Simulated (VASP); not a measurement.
# PbO (Pca2_1) in VASP: single point with PBE

Aim: the single point of PbO with PBE.

All numbers are computed with VASP 6.6.1; they aren't measurements. Logs are shortened: lines on timing, memory, paths and dates and some standing lists are left out, and cuts for length are marked.

## 1. The cell of the first run

It takes space group Pca2_1 (No. 29, orthorhombic). The conventional cell has a = 5.791 Å, b = 5.955 Å, c = 5.452 Å, α = 90.00°, β = 90.00°, γ = 90.00°. Pb (site symmetry 1) has 3 O at 2.25 to 2.26 Å within 3.0 Å. O (site symmetry 1) has 3 Pb at 2.25 to 2.26 Å within 3.0 Å.

## 2. Single point, PBE

Input file INCAR:

```
PREC = Accurate
ENCUT = 600
EDIFF = 1E-6
ISMEAR = 0
SIGMA = 0.05
LREAL = False
LASPH = True
NELM = 120
ALGO = Normal
ISIF = 2
LWAVE = False
LCHARG = False
GGA = PE
NBANDS = 50
NELECT = 80.5
GGA_COMPAT = False
```

Input file KPOINTS:

```
regular mesh
0
Gamma
  6 4 6
```

Input file POSCAR:

```
PbO
1.0
    5.7907900000      0.0000000000      0.0000000000
    0.0000000000      5.9551200000      0.0000000000
    0.0000000000      0.0000000000      5.4517000000
Pb O
4 4
Direct
    0.4740810000      0.2786270000      0.7524840000
    0.9740810000      0.7213730000      0.7524840000
    0.5259190000      0.7213730000      0.2524840000
    0.0259190000      0.2786270000      0.2524840000
    0.1156670000      0.3844770000      0.8670500000
    0.6156670000      0.6155230000      0.8670500000
    0.3843330000      0.3844770000      0.3670500000
    0.8843330000      0.6155230000      0.3670500000
```

Potentials or basis: VASP PAW PBE potentials, release 64 (Pb_d, O).

On the command line:

```
> cat potpaw_PBE.64/Pb_d/POTCAR potpaw_PBE.64/O/POTCAR > POTCAR
> mpirun -np 1 vasp_std > vasp.out
```

OUTCAR:

```text
PREC = Accurate
   ENCUT = 600
   EDIFF = 1E-6
   ISMEAR = 0
   LREAL = False
   LASPH = True
   NELM = 120
   ISIF = 2
   GGA = PE
   NELECT = 80.5

 ion  position               nearest neighbor table
   1  0.474  0.279  0.752-   7 2.25   6 2.26   5 2.26   4 3.76   4 3.76   3 3.80   3 3.80   2 3.92
                             2 3.92
   2  0.974  0.721  0.752-   8 2.25   5 2.26   6 2.26   3 3.76   3 3.76   4 3.80   4 3.80   1 3.92
                             1 3.92
   3  0.526  0.721  0.252-   6 2.25   7 2.26   8 2.26   2 3.76   2 3.76   1 3.80   1 3.80   4 3.92
                             4 3.92
   4  0.026  0.279  0.252-   5 2.25   8 2.26   7 2.26   1 3.76   1 3.76   2 3.80   2 3.80   3 3.92
                             3 3.92
   5  0.116  0.384  0.867-   4 2.25   2 2.26   1 2.26
   6  0.616  0.616  0.867-   3 2.25   1 2.26   2 2.26
   7  0.384  0.384  0.367-   1 2.25   3 2.26   4 2.26
   8  0.884  0.616  0.367-   2 2.25   4 2.26   3 2.26

  LATTYP: Found a simple orthorhombic cell.
 ALAT       =     5.4517000000
 B/A-ratio  =     1.0621989471
 C/A-ratio  =     1.0923418383

  Lattice vectors:

 A1 = (   0.0000000000,   0.0000000000,   5.4517000000)
 A2 = (   5.7907900000,   0.0000000000,   0.0000000000)
 A3 = (   0.0000000000,   5.9551200000,   0.0000000000)

Analysis of symmetry for initial positions (statically):
=====================================================================
 Subroutine PRICEL returns:
 Original cell was already a primitive cell.

 Routine SETGRP: Setting up the symmetry group for a
 simple orthorhombic supercell.

 Subroutine GETGRP returns: Found  4 space group operations
 (whereof  1 operations were pure point group operations)
 out of a pool of  8 trial point group operations.

The static configuration has the point symmetry C_1 .
 The point group associated with its full space group is C_2v.

Analysis of symmetry for dynamics (positions and initial velocities):
=====================================================================
 Subroutine PRICEL returns:
 Original cell was already a primitive cell.

 Routine SETGRP: Setting up the symmetry group for a
 simple orthorhombic supercell.

 Subroutine GETGRP returns: Found  4 space group operations
 (whereof  1 operations were pure point group operations)
 out of a pool of  8 trial point group operations.

The dynamic configuration has the point symmetry C_1 .
 The point group associated with its full space group is C_2v.

 Subroutine INISYM returns: Found  4 space group operations
 (whereof  1 operations are pure point group operations),
 and found     1 'primitive' translations

----------------------------------------------------------------------------------------

                                     Primitive cell

  volume of cell :     188.0011

  direct lattice vectors                    reciprocal lattice vectors
     5.790790000  0.000000000  0.000000000     0.172688010  0.000000000  0.000000000
     0.000000000  5.955120000  0.000000000     0.000000000  0.167922729  0.000000000
     0.000000000  0.000000000  5.451700000     0.000000000  0.000000000  0.183429022

  length of vectors
     5.790790000  5.955120000  5.451700000     0.172688010  0.167922729  0.183429022

  position of ions in fractional coordinates (direct lattice)
     0.474081000  0.278627000  0.752484000
     0.974081000  0.721373000  0.752484000
     0.525919000  0.721373000  0.252484000
     0.025919000  0.278627000  0.252484000
     0.115667000  0.384477000  0.867050000
     0.615667000  0.615523000  0.867050000
     0.384333000  0.384477000  0.367050000
     0.884333000  0.615523000  0.367050000

  ion indices of the primitive-cell ions
   primitive index   ion index
                 1           1
                 2           2
                 3           3
                 4           4
                 5           5
                 6           6
                 7           7
                 8           8

----------------------------------------------------------------------------------------

 KPOINTS: regular mesh

Automatic generation of k-mesh.
 Grid dimensions read from file:
 generate k-points for:    6    4    6

 Generating k-lattice:

  Cartesian coordinates                     Fractional coordinates (reciprocal lattice)
     0.028781335  0.000000000  0.000000000     0.166666667  0.000000000  0.000000000
     0.000000000  0.041980682  0.000000000     0.000000000  0.250000000  0.000000000
     0.000000000  0.000000000  0.030571504     0.000000000  0.000000000  0.166666667

  Length of vectors
     0.028781335  0.041980682  0.030571504

  Shift w.r.t. Gamma in fractional coordinates (k-lattice)
     0.000000000  0.000000000  0.000000000

 Subroutine IBZKPT returns following result:
 ===========================================

 Found     48 irreducible k-points:

 Following reciprocal coordinates:
            Coordinates               Weight
  0.000000  0.000000  0.000000      1.000000
  0.166667  0.000000  0.000000      2.000000
  0.333333  0.000000  0.000000      2.000000
  0.500000  0.000000  0.000000      1.000000
  0.000000  0.250000  0.000000      2.000000
  0.166667  0.250000  0.000000      4.000000
[... 16 lines left out ...]
  0.333333  0.500000  0.166667      4.000000
  0.500000  0.500000  0.166667      2.000000
 [... further k-points ...]
   k-points           NKPTS =     48   k-points in BZ     NKDIM =     48   number of bands    NBANDS=     50
   number of dos      NEDOS =    301   number of ions     NIONS =      8
   total plane-waves  NPLWV = 110592
   dimension x,y,z NGX =    48 NGY =   48 NGZ =   48
   dimension x,y,z NGXF=    96 NGYF=   96 NGZF=   96
   ions per type =               4   4
   NGX,Y,Z   is equivalent  to a cutoff of  13.78, 13.40, 14.64 a.u.
   NGXF,Y,Z  is equivalent  to a cutoff of  27.56, 26.80, 29.27 a.u.
 SYSTEM =  unknown system
   PREC   = accura    normal or accurate (medium, high low for compatibility)
   ISTART =      0    job   : 0-new  1-cont  2-samecut
   ICHARG =      2    charge: 1-file 2-atom 10-const
   ISPIN  =      1    spin polarized calculation?
   LNONCOLLINEAR =      F non collinear calculations
   LSORBIT =      F    spin-orbit coupling
   LASPH  =      T    aspherical Exc in radial PAW
   ENCUT  =  600.0 eV  44.10 Ry    6.64 a.u.  11.57 11.89 10.89*2*pi/ulx,y,z
   NELM   =    120;   NELMIN=  2; NELMDL= -5     # of ELM steps
   EDIFF  = 0.1E-05   stopping-criterion for ELM
   LREAL  =      F    real-space projection
   EDIFFG = 0.1E-04   stopping-criterion for IOM
   NSW    =      0    number of steps for IOM
   IBRION =     -1    ionic relax: 0-MD 1-quasi-New 2-CG
   NFREE  =      0    steps in history (QN), initial steepest desc. (CG)
   ISIF   =      2    stress and relaxation
   ISYM   =      2    0-nonsym 1-usesym 2-fastsym
   POTIM  = 0.5000    time-step for ionic-motion
   TEBEG  =    0.0;   TEEND  =   0.0 temperature during run
   PSTRESS=    0.0 pullay stress
   NELECT =      80.5000    total number of electrons
   NUPDOWN=      -1.0000    fix difference up-down
   EMIN   =  10.00;   EMAX   =-10.00  energy-range for DOS
   EFERMI =   0.00;   METHOD = LEGACY
   ISMEAR =     0;   SIGMA  =   0.05  broadening in eV -4-tet -1-fermi 0-gaus
   EFERMI_NEDOS =   21; number of points for ismear=-14 and -15
   IALGO  =     38    algorithm
   IMIX   =      4    mixing-type and parameters
     AMIX     =   0.40;   BMIX     =  1.00
     AMIX_MAG =   1.60;   BMIX_MAG =  1.00
  volume/ion in A,a.u.               =      23.50       158.59
  Fermi-wavevector in a.u.,A,eV,Ry     =   1.233919  2.331769 20.715638  1.522556
  Thomas-Fermi vector in A             =   2.368630
   LORBIT       =      0    0 simple, 1 ext, 2 COOP (PROOUT), +10 PAW based schemes
   GGA     = PE    functional components
   LHFCALC =     F    Hartree Fock is set to
   AEXX    =    0.0000 exact exchange contribution
   IVDW    =     0    specifies the selected vdW correction
   LEPSILON=     F    determine dielectric tensor
   LRPA    =     F    only Hartree local field effects (RPA)
 non-spin polarized calculation
 Gauss-broadening in eV      SIGMA  =   0.05
  energy-cutoff  :      600.00
  volume of cell :      188.00
 maximum number of plane-waves:      6318
 NGX is ok and might be reduce to    48

 number of electron      80.4999987 magnetization

 Free energy of the ion-electron system (eV)
  ---------------------------------------------------
  ext. energy  EPLUGINS =         0.00000000
  ---------------------------------------------------
  free energy    TOTEN  =       -40.10528601 eV

  energy without entropy =      -40.10106495  energy(sigma->0) =      -40.10317548

 E-fermi :   5.6317     XC(G=0):  -9.0624

 val. band max:        5.5821784246   @ k =   0.3333   0.2500   0.3333
 cond. band min:       5.6608203821   @ k =   0.0000   0.2500   0.0000
 fundamental gap:      0.0786419575
 Fermi energy:         5.6316567665

 k-point     1 :       0.0000    0.0000    0.0000
  band No.  band energies     occupation
      1     -14.4090      2.00000
      2     -14.3808      2.00000
      3     -14.3498      2.00000
      4     -14.2784      2.00000
      5     -12.4957      2.00000
      6     -12.4557      2.00000
[... 42 lines left out ...]
     49       9.5283      0.00000
     50       9.9370      0.00000

 k-point     2 :       0.1667    0.0000    0.0000
  band No.  band energies     occupation
      1     -14.4055      2.00000
      2     -14.3811      2.00000
      3     -14.3423      2.00000
      4     -14.2796      2.00000
      5     -12.4737      2.00000
      6     -12.4516      2.00000
[... 42 lines left out ...]
     49       9.2371      0.00000
     50       9.5724      0.00000

 k-point     3 :       0.3333    0.0000    0.0000
  band No.  band energies     occupation
      1     -14.3971      2.00000
      2     -14.3830      2.00000
      3     -14.3233      2.00000
      4     -14.2861      2.00000
      5     -12.4550      2.00000
      6     -12.4533      2.00000
[... 42 lines left out ...]
     49       8.7904      0.00000
     50       9.0951      0.00000

 k-point     4 :       0.5000    0.0000    0.0000
  band No.  band energies     occupation
      1     -14.3884      2.00000
      2     -14.3884      2.00000
      3     -14.3017      2.00000
      4     -14.3017      2.00000
      5     -12.4546      2.00000
      6     -12.4546      2.00000
[... 999 lines left out ...]
 k-point    23 :       0.3333    0.5000    0.1667
  band No.  band energies     occupation
      1     -14.3849      2.00000
      2     -14.3692      2.00000
      3     -14.3190      2.00000
      4     -14.2818      2.00000
      5     -12.4514      2.00000
      6     -12.4486      2.00000
[... 42 lines left out ...]
     49       9.3388      0.00000
     50       9.6151      0.00000

 k-point    24 :       0.5000    0.5000    0.1667
  band No.  band energies     occupation
      1     -14.3759      2.00000
      2     -14.3759      2.00000
      3     -14.2985      2.00000
      4     -14.2985      2.00000
      5     -12.4478      2.00000
      6     -12.4478      2.00000
[... 42 lines left out ...]
     49       9.3930      0.00000
     50       9.3930      0.00000

 [... further k-points ...]

------------------------ aborting loop because EDIFF is reached ----------------------------------------

  FORCE on cell =-STRESS in cart. coord.  units (eV):
  Direction    XX          YY          ZZ          XY          YZ          ZX
  --------------------------------------------------------------------------------------
  -------------------------------------------------------------------------------------
  Total        4.6663774      4.9620265      4.8722383      0.0000000      0.0000000      0.0000000
  in kB       39.7676711     42.2872440     41.5220536      0.0000000      0.0000000      0.0000000
  external PRESSURE =      41.1923229 kB  Pullay stress =       0.0000000 kB

 VOLUME and BASIS-vectors are now :
 -----------------------------------------------------------------------------
  energy-cutoff  :      600.00
  volume of cell :      188.00
      direct lattice vectors                 reciprocal lattice vectors
     5.790790000  0.000000000  0.000000000     0.172688010  0.000000000  0.000000000
     0.000000000  5.955120000  0.000000000     0.000000000  0.167922729  0.000000000
     0.000000000  0.000000000  5.451700000     0.000000000  0.000000000  0.183429022

 POSITION                                       TOTAL-FORCE (eV/Angst)
 -----------------------------------------------------------------------------------
      2.74530      1.65926      4.10232         0.107636     -0.207249      0.095283
      5.64070      4.29586      4.10232         0.107636      0.207249      0.095283
      3.04549      4.29586      1.37647        -0.107636      0.207249      0.095283
      0.15009      1.65926      1.37647        -0.107636     -0.207249      0.095283
      0.66980      2.28961      4.72690        -0.070552     -0.029620     -0.095283
      3.56520      3.66551      4.72690        -0.070552      0.029620     -0.095283
      2.22559      2.28961      2.00105         0.070552     -0.029620     -0.095283
      5.12099      3.66551      2.00105         0.070552      0.029620     -0.095283
 -----------------------------------------------------------------------------------
    total drift:                                0.000000     -0.000000     -0.001086

  FREE ENERGIE OF THE ION-ELECTRON SYSTEM (eV)
  ---------------------------------------------------
  free  energy   TOTEN  =       -40.1052860072 eV

  energy  without entropy=      -40.1010649520  energy(sigma->0) =      -40.10317548
```

Run time: 11 min. Hardware: 1 thread of Oxide Virtual Turin-like, shared host; peak memory 0.55 GiB.

Results:

| Property | Result |
| --- | --- |
| Free energy | -40.1053 eV |
| Largest force | 0.252 eV/Å |

Forces on the atoms (eV/Å):
```
Pb   0.108 -0.207  0.095
Pb   0.108  0.207  0.095
Pb  -0.108  0.207  0.095
Pb  -0.108 -0.207  0.095
O   -0.071 -0.030 -0.095
O   -0.071  0.030 -0.095
O    0.071 -0.030 -0.095
O    0.071  0.030 -0.095
```

Caveat: the cell carries a net charge on a neutralising background, which shifts energy and pressure; the cell is charged against a uniform background, so pressure and absolute levels hang on convention; spin-orbit coupling is left out, which moves the levels of the heavy elements.
